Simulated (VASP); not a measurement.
# TiO2 (I4_1/amd) in VASP: notebook

The runs below take TiO2 through single point, with PBE.

Program: VASP 6.6.1. These are calculated values, not measurements. Logs are shortened: lines on timing, memory, paths and dates and some standing lists are left out, and cuts for length are marked.

## Step 1: The cell of the first run

Symmetry: I4_1/amd, No. 141, tetragonal system. The conventional cell has a = 3.755 Å, b = 3.755 Å, c = 9.032 Å, α = 90.00°, β = 90.00°, γ = 90.00°. Ti (site symmetry -4m2) has 6 O at 1.90 to 1.95 Å within 2.5 Å. O (site symmetry 2mm) has 3 Ti at 1.90 to 1.95 Å and 2 O at 2.49 Å within 2.5 Å.

## Step 2: Single point, PBE (10.61 Å³/atom)

Contents of INCAR:

```
SYSTEM = TiO2
PREC     = Accurate       ! precision mode
ENCUT    = 600            ! plane-wave cutoff, eV
EDIFF    = 1E-6           ! SCF threshold, eV
ISMEAR   = 0              ! smearing method
SIGMA    = 0.02           ! smearing width, eV
LREAL    = .FALSE.        ! projectors in reciprocal space
LASPH    = .TRUE.         ! aspherical terms in the spheres
NELM     = 120            ! most SCF steps
ALGO     = Normal         ! electronic algorithm
ISIF     = 2              ! what is computed and relaxed
LWAVE    = .FALSE.        ! write WAVECAR
LCHARG   = .FALSE.        ! write CHGCAR
GGA      = PE             ! functional
NBANDS   = 33             ! bands
GGA_COMPAT= .FALSE.
```

Contents of KPOINTS:

```
Automatic mesh
0
G
  10 10 10
  0 0 0
```

Contents of POSCAR:

```
TiO2
1.0
   -1.8774427223      1.8774427223      4.5158402440
    1.8774427223     -1.8774427223      4.5158402440
    1.8774427223      1.8774427223     -4.5158402440
Ti O
2 4
Direct
    0.0000000000      0.0000000000      0.0000000000
    0.7500000000      0.2500000000      0.5000000000
    0.2158832877      0.2158832877      0.0000000000
    0.9658832877      0.4658832877      0.5000000000
    0.5341167123      0.0341167123      0.5000000000
    0.7841167123      0.7841167123      0.0000000000
```

Potentials or basis: VASP PAW PBE potentials, release 64 (Ti_sv, O).

Launch:

```bash
$ cat potpaw_PBE.64/Ti_sv/POTCAR potpaw_PBE.64/O/POTCAR > POTCAR
$ mpirun -np 1 vasp_std > vasp.out
```

OUTCAR:

```text
SYSTEM = TiO2
   PREC = Accurate
   ENCUT = 600
   EDIFF = 1E-6
   ISMEAR = 0
   LREAL = .FALSE.
   LASPH = .TRUE.
   NELM = 120
   ISIF = 2
   GGA = PE

 ion  position               nearest neighbor table
   1  0.000  0.000  0.000-   5 1.90   4 1.90   5 1.90   4 1.90   3 1.95   6 1.95
   2  0.750  0.250  0.500-   6 1.90   3 1.90   6 1.90   3 1.90   4 1.95   5 1.95
   3  0.216  0.216  0.000-   2 1.90   2 1.90   1 1.95
   4  0.966  0.466  0.500-   1 1.90   1 1.90   2 1.95
   5  0.534  0.034  0.500-   1 1.90   1 1.90   2 1.95
   6  0.784  0.784  0.000-   2 1.90   2 1.90   1 1.95

  LATTYP: Found a body centered tetragonal cell.
 ALAT       =     3.7548854446
 C/A-ratio  =     2.4053145219

  Lattice vectors:

 A1 = (  -1.8774427223,   1.8774427223,   4.5158402440)
 A2 = (   1.8774427223,  -1.8774427223,   4.5158402440)
 A3 = (   1.8774427223,   1.8774427223,  -4.5158402440)

Analysis of symmetry for initial positions (statically):
=====================================================================
 Subroutine PRICEL returns:
 Original cell was already a primitive cell.

 Routine SETGRP: Setting up the symmetry group for a
 body centered tetragonal supercell.

 Subroutine GETGRP returns: Found 16 space group operations
 (whereof  8 operations were pure point group operations)
 out of a pool of 16 trial point group operations.

The static configuration has the point symmetry D_2d.
 The point group associated with its full space group is D_4h.

Analysis of symmetry for dynamics (positions and initial velocities):
=====================================================================
 Subroutine PRICEL returns:
 Original cell was already a primitive cell.

 Routine SETGRP: Setting up the symmetry group for a
 body centered tetragonal supercell.

 Subroutine GETGRP returns: Found 16 space group operations
 (whereof  8 operations were pure point group operations)
 out of a pool of 16 trial point group operations.

The dynamic configuration has the point symmetry D_2d.
 The point group associated with its full space group is D_4h.

 Subroutine INISYM returns: Found 16 space group operations
 (whereof  8 operations are pure point group operations),
 and found     1 'primitive' translations

----------------------------------------------------------------------------------------

                                     Primitive cell

  volume of cell :      63.6696

  direct lattice vectors                    reciprocal lattice vectors
[... 95 lines left out ...]
   EDIFF  = 0.1E-05   stopping-criterion for ELM
   LREAL  =      F    real-space projection
   EDIFFG = 0.1E-04   stopping-criterion for IOM
   NSW    =      0    number of steps for IOM
   IBRION =     -1    ionic relax: 0-MD 1-quasi-New 2-CG
   NFREE  =      0    steps in history (QN), initial steepest desc. (CG)
   ISIF   =      2    stress and relaxation
   ISYM   =      2    0-nonsym 1-usesym 2-fastsym
   POTIM  = 0.5000    time-step for ionic-motion
   TEBEG  =    0.0;   TEEND  =   0.0 temperature during run
   PSTRESS=    0.0 pullay stress
   NELECT =      48.0000    total number of electrons
   NUPDOWN=      -1.0000    fix difference up-down
   EMIN   =  10.00;   EMAX   =-10.00  energy-range for DOS
   EFERMI =   0.00;   METHOD = LEGACY
   ISMEAR =     0;   SIGMA  =   0.02  broadening in eV -4-tet -1-fermi 0-gaus
   EFERMI_NEDOS =   21; number of points for ismear=-14 and -15
   IALGO  =     38    algorithm
   IMIX   =      4    mixing-type and parameters
     AMIX     =   0.40;   BMIX     =  1.00
     AMIX_MAG =   1.60;   BMIX_MAG =  1.00
  volume/ion in A,a.u.               =      10.61        71.61
  Fermi-wavevector in a.u.,A,eV,Ry     =   1.489971  2.815638 30.205134  2.220015
  Thomas-Fermi vector in A             =   2.602812
   LORBIT       =      0    0 simple, 1 ext, 2 COOP (PROOUT), +10 PAW based schemes
   GGA     = PE    functional components
   LHFCALC =     F    Hartree Fock is set to
   AEXX    =    0.0000 exact exchange contribution
   IVDW    =     0    specifies the selected vdW correction
   LEPSILON=     F    determine dielectric tensor
   LRPA    =     F    only Hartree local field effects (RPA)
 non-spin polarized calculation
 Gauss-broadening in eV      SIGMA  =   0.02
  energy-cutoff  :      600.00
  volume of cell :       63.67
 maximum number of plane-waves:      2158
 NGX is ok and might be reduce to    42

 number of electron      48.0000005 magnetization

 Free energy of the ion-electron system (eV)
  ---------------------------------------------------
  ext. energy  EPLUGINS =         0.00000000
  ---------------------------------------------------
  free energy    TOTEN  =       -53.50252305 eV

  energy without entropy =      -53.50252305  energy(sigma->0) =      -53.50252305

 E-fermi :   4.2764     XC(G=0): -11.1274

 val. band max:        4.1353065311   @ k =   0.5000   0.5000   0.0000
 cond. band min:       6.0988982432   @ k =   0.0000   0.0000   0.0000
 fundamental gap:      1.9635917121
 Fermi energy:         4.2764298357

 k-point     1 :       0.0000    0.0000    0.0000
  band No.  band energies     occupation
      1     -52.2026      2.00000
      2     -52.1115      2.00000
      3     -28.7525      2.00000
      4     -28.4691      2.00000
      5     -28.4691      2.00000
      6     -28.3647      2.00000
[... 853 lines left out ...]
     32      11.1082      0.00000
     33      12.0119      0.00000

 [... further k-points ...]
[... 5 lines left out ...]
  --------------------------------------------------------------------------------------
  -------------------------------------------------------------------------------------
  Total        7.4326663      7.4326663      7.4650878      0.0000000     -0.0000000      0.0000000
  in kB      187.0351641    187.0351641    187.8510162      0.0000000     -0.0000000      0.0000000
  external PRESSURE =     187.3071148 kB  Pullay stress =       0.0000000 kB

 VOLUME and BASIS-vectors are now :
 -----------------------------------------------------------------------------
  energy-cutoff  :      600.00
  volume of cell :       63.67
      direct lattice vectors                 reciprocal lattice vectors
    -1.877442722  1.877442722  4.515840244     0.000000000  0.266319709  0.110721366
     1.877442722 -1.877442722  4.515840244     0.266319709  0.000000000  0.110721366
     1.877442722  1.877442722 -4.515840244     0.266319709  0.266319709  0.000000000

 POSITION                                       TOTAL-FORCE (eV/Angst)
 -----------------------------------------------------------------------------------
      0.00000      0.00000      0.00000        -0.000000     -0.000000     -0.000000
     -0.00000      1.87744      2.25792        -0.000000     -0.000000     -0.000000
      0.00000      0.00000      1.94979        -0.000000      0.000000      0.034615
      0.00000      1.87744      4.20771         0.000000     -0.000000      0.034615
     -0.00000      1.87744      0.30813         0.000000     -0.000000     -0.034615
      0.00000      0.00000      7.08189        -0.000000      0.000000     -0.034615
 -----------------------------------------------------------------------------------
    total drift:                               -0.000000     -0.000000     -0.000000

  FREE ENERGIE OF THE ION-ELECTRON SYSTEM (eV)
  ---------------------------------------------------
  free  energy   TOTEN  =       -53.5025230494 eV

  energy  without entropy=      -53.5025230494  energy(sigma->0) =      -53.50252305
```

OSZICAR:

```text
N       E                     dE             d eps       ncg     rms          rms(c)
DAV:   1     0.705139601328E+03    0.70514E+03   -0.26491E+04  6732   0.189E+03
DAV:   2     0.382134503721E+02   -0.66693E+03   -0.61840E+03  7292   0.543E+02
DAV:   3    -0.645419086959E+02   -0.10276E+03   -0.10005E+03  9187   0.200E+02
DAV:   4    -0.698048543709E+02   -0.52629E+01   -0.52509E+01 10090   0.438E+01
DAV:   5    -0.699912605741E+02   -0.18641E+00   -0.18638E+00  8681   0.680E+00    0.342E+01
DAV:   6    -0.534638934861E+02    0.16527E+02   -0.72134E+01  9384   0.905E+01    0.105E+01
DAV:   7    -0.536254330043E+02   -0.16154E+00   -0.13054E+01  8903   0.309E+01    0.104E+01
DAV:   8    -0.534936310022E+02    0.13180E+00   -0.55624E-01  8992   0.712E+00    0.627E+00
DAV:   9    -0.535327422713E+02   -0.39111E-01   -0.52547E-01  9225   0.769E+00    0.191E+00
DAV:  10    -0.535083399564E+02    0.24402E-01   -0.15895E-01  8864   0.463E+00    0.807E-01
DAV:  11    -0.535025725992E+02    0.57674E-02   -0.23712E-02  9378   0.103E+00    0.178E-01
DAV:  12    -0.535026180113E+02   -0.45412E-04   -0.84931E-04  7983   0.335E-01    0.923E-02
DAV:  13    -0.535025510191E+02    0.66992E-04   -0.57882E-04  8837   0.326E-01    0.452E-02
DAV:  14    -0.535025216789E+02    0.29340E-04   -0.80610E-05  9490   0.879E-02    0.525E-03
DAV:  15    -0.535025227503E+02   -0.10714E-05   -0.75289E-06  8294   0.190E-02    0.474E-03
DAV:  16    -0.535025230494E+02   -0.29910E-06   -0.58087E-07  4833   0.777E-03
   1 F= -.53502523E+02 E0= -.53502523E+02  d E =-.107451E-25
```

It took 15 min on 1 thread of Oxide Virtual Turin-like, shared host; peak memory 0.36 GiB.

Results:

```
Free energy            : -53.5025 eV
Pressure               : 18.7 GPa
Largest force          : 0.035 eV/Å
Band gap on the k mesh : 1.96 eV (least direct gap 2.48 eV)
```

Forces in eV/Å, atoms in the order of the input:
```
Ti   0.000  0.000  0.000
Ti   0.000  0.000  0.000
O    0.000  0.000  0.035
O    0.000  0.000  0.035
O    0.000  0.000 -0.035
O    0.000  0.000 -0.035
```

Caveat: the cell stands under pressure.

## Step 3: Single point, PBE (10.96 Å³/atom)

This run uses another cell than the first one, of 10.96 Å³/atom.

Contents of INCAR:

```
PREC = Accurate
ENCUT = 600
EDIFF = 1E-6
ISMEAR = 0
SIGMA = 0.02
LREAL = False
LASPH = True
NELM = 120
ALGO = Normal
ISIF = 2
LWAVE = False
LCHARG = False
GGA = PE
NBANDS = 33
GGA_COMPAT = False
```

Contents of KPOINTS:

```
regular mesh
0
Gamma
  10 10 10
```

Contents of POSCAR:

```
TiO2
1.0
   -1.8830379714      1.8830379714      4.6370338699
    1.8830379714     -1.8830379714      4.6370338699
    1.8830379714      1.8830379714     -4.6370338699
Ti O
2 4
Direct
    0.0000000000      0.0000000000      0.0000000000
    0.7500000000      0.2500000000      0.5000000000
    0.2121099124      0.2121099124      0.0000000000
    0.9621099124      0.4621099124      0.5000000000
    0.5378900876      0.0378900876      0.5000000000
    0.7878900876      0.7878900876      0.0000000000
```

Potentials or basis: VASP PAW PBE potentials, release 64 (Ti_sv, O).

Launch:

```bash
$ cat potpaw_PBE.64/Ti_sv/POTCAR potpaw_PBE.64/O/POTCAR > POTCAR
$ mpirun -np 1 vasp_std > vasp.out
```

It took 20 min on 1 thread of Oxide Virtual Turin-like, shared host; peak memory 0.42 GiB.

Results (log left out):

| Quantity | Value |
| --- | --- |
| Free energy | -53.7056 eV |
| Pressure | 12.1 GPa |
| Largest force | 0.029 eV/Å |
| Band gap on the k mesh | 2.05 eV (least direct gap 2.47 eV) |

Forces in eV/Å, atoms in the order of the input:
```
Ti   0.000  0.000  0.000
Ti   0.000  0.000  0.000
O    0.000  0.000  0.029
O    0.000  0.000  0.029
O    0.000  0.000 -0.029
O    0.000  0.000 -0.029
```

Levels at points of the mesh, in eV from the valence-band top:
```tsv
k point	band 21	band 22	band 23	band 24	band 25	band 26	band 27	band 28
(0.00, 0.00, 0.00)	-0.74	-0.74	-0.57	-0.57	2.05	2.89	3.87	3.87
(0.50, 0.00, 0.00)	-2.06	-1.07	-0.89	-0.66	3.27	3.49	3.65	3.82
(0.50, 0.50, 0.00)	-2.24	-2.24	0.00	0.00	3.50	3.50	3.96	3.96
(0.50, 0.50, 0.50)	-1.35	-1.35	-0.20	-0.20	2.45	2.45	3.81	3.81
```

Caveat: the cell stands under pressure. A k mesh can miss the band edges.

## Step 4: Single point, PBE (11.31 Å³/atom)

This run uses another cell than the first one, of 11.31 Å³/atom.

Contents of INCAR:

```
  ALGO = Normal
  EDIFF = 1E-6
  ENCUT = 600
  GGA = PE
  GGA_COMPAT = False
  ISIF = 2
  ISMEAR = 0
  LASPH = True
  LCHARG = False
  LREAL = False
  LWAVE = False
  NBANDS = 33
  NELM = 120
  PREC = Accurate
  SIGMA = 0.02
```

Contents of KPOINTS:

```
k-points
0
Gamma
  10 10 10
```

Contents of POSCAR:

```
TiO2
1.0
   -1.8900414710      1.8900414710      4.7496284471
    1.8900414710     -1.8900414710      4.7496284471
    1.8900414710      1.8900414710     -4.7496284471
Ti O
2 4
Direct
    0.0000000000      0.0000000000      0.0000000000
    0.7500000000      0.2500000000      0.5000000000
    0.2089565409      0.2089565409      0.0000000000
    0.9589565409      0.4589565409      0.5000000000
    0.5410434591      0.0410434591      0.5000000000
    0.7910434591      0.7910434591      0.0000000000
```

Launch:

```bash
$ cat potpaw_PBE.64/Ti_sv/POTCAR potpaw_PBE.64/O/POTCAR > POTCAR
$ mpirun -np 1 vasp_std > vasp.out
```

Run time: 23 min. Hardware: 1 thread of Oxide Virtual Turin-like, shared host; peak memory 0.43 GiB.

Results (log left out):

| Item | Value |
| --- | --- |
| Free energy | -53.8270 eV |
| Pressure | 6.1 GPa |
| Largest force | 0.025 eV/Å |
| Band gap on the k mesh | 2.09 eV (least direct gap 2.45 eV) |

Forces on the atoms (eV/Å):
```
Ti   0.000  0.000  0.000
Ti   0.000  0.000  0.000
O    0.000  0.000  0.025
O    0.000  0.000  0.025
O    0.000  0.000 -0.025
O    0.000  0.000 -0.025
```

Levels at points of the mesh, in eV from the valence-band top:
```csv
k point,band 22,band 23,band 24,band 25,band 26,band 27
"(0.00, 0.00, 0.00)",-0.77,-0.49,-0.49,2.09,2.84,3.95
"(0.50, 0.00, 0.00)",-0.97,-0.86,-0.65,3.23,3.53,3.56
"(0.50, 0.50, 0.00)",-2.10,-0.03,-0.03,3.35,3.35,3.82
"(0.50, 0.50, 0.50)",-1.28,-0.14,-0.14,2.45,2.45,3.76
```

Caveat: the cell stands under pressure.

## Step 5: Single point, PBE

This run uses another cell than the first one, of 11.66 Å³/atom.

Contents of INCAR:

```
SYSTEM = TiO2
ALGO = Normal ; EDIFF = 1E-6
ENCUT = 600 ; GGA = PE
GGA_COMPAT = .False. ; ISIF = 2
ISMEAR = 0 ; LASPH = .True.
LCHARG = .True. ; LELF = .True.
LREAL = .False. ; LVHAR = .True.
LWAVE = .False. ; NBANDS = 33
NELM = 120 ; PREC = Accurate
SIGMA = 0.02
```

Contents of KPOINTS:

```
k-points
0
Gamma
  10 10 10
  0 0 0
```

Contents of POSCAR:

```
TiO2
1.0
   -1.8991982161      1.8991982161      4.8494220451
    1.8991982161     -1.8991982161      4.8494220451
    1.8991982161      1.8991982161     -4.8494220451
Ti O
2 4
Direct
    0.0000000000      0.0000000000      0.0000000000
    0.7500000000      0.2500000000      0.5000000000
    0.2064532740      0.2064532740      0.0000000000
    0.9564532740      0.4564532740      0.5000000000
    0.5435467260      0.0435467260      0.5000000000
    0.7935467260      0.7935467260      0.0000000000
```

Launch:

```bash
$ cat potpaw_PBE.64/Ti_sv/POTCAR potpaw_PBE.64/O/POTCAR > POTCAR
$ mpirun -np 1 vasp_std > vasp.out
```

It took 20 min on 1 thread of Oxide Virtual Turin-like, shared host; peak memory 0.44 GiB.

It converged, with:

- Free energy: -53.8732 eV
- Pressure: 0.5 GPa
- Largest force: 0.021 eV/Å
- Band gap on the k mesh: 2.11 eV (least direct gap 2.41 eV)

Forces on the atoms (eV/Å):
```
Ti   0.000  0.000  0.000
Ti   0.000  0.000  0.000
O    0.000  0.000  0.021
O    0.000  0.000  0.021
O    0.000  0.000 -0.021
O    0.000  0.000 -0.021
```

Stress tensor (GPa, compression positive):
```
0.50 0.00 0.00
0.00 0.50 0.00
0.00 0.00 0.59
```

Levels at points of the mesh, in eV from the valence-band top:
```
           k point  band 20  band 21  band 22  band 23  band 24  band 25  band 26  band 27  band 28  band 29
(0.00, 0.00, 0.00)    -0.79    -0.79    -0.78    -0.41    -0.41     2.11     2.78     3.97     3.97     3.98
(0.50, 0.00, 0.00)    -1.89    -1.88    -0.87    -0.84    -0.63     3.19     3.46     3.52     3.53     4.20
(0.50, 0.50, 0.00)    -2.56    -1.97    -1.97    -0.04    -0.04     3.22     3.22     3.69     3.69     4.78
(0.50, 0.50, 0.50)    -1.32    -1.23    -1.23    -0.09    -0.09     2.44     2.44     3.70     3.70     4.26
```

## Step 6: Summary

| cell | gap on the mesh (eV) | pressure (GPa) | largest force (eV/Å) |
| --- | --- | --- | --- |
| a = 5.239 Å, angles 138.0, 138.0, 60.9°, 6 atoms, atomic positions A | 1.96 | 18.7 | 0.03 |
| a = 5.347 Å, angles 138.8, 138.8, 59.7°, 6 atoms, atomic positions B | 2.05 | 12.1 | 0.03 |
| a = 5.450 Å, angles 139.4, 139.4, 58.7°, 6 atoms, atomic positions C | 2.09 | 6.1 | 0.03 |
| a = 5.544 Å, angles 139.9, 139.9, 58.0°, 6 atoms, atomic positions D | 2.11 | 0.5 | 0.02 |

Alike in all rows: task single point; level PBE; potentials or basis VASP PAW PBE potentials, release 64 (Ti_sv, O); no spin polarisation; k mesh 10 × 10 × 10; cutoff (eV) 600; smearing gaussian 0.02 eV.

Caveats: the cell stands under pressure (at least some runs).

Total energies depend on the potentials used, so only differences within one code and one set of settings carry meaning.
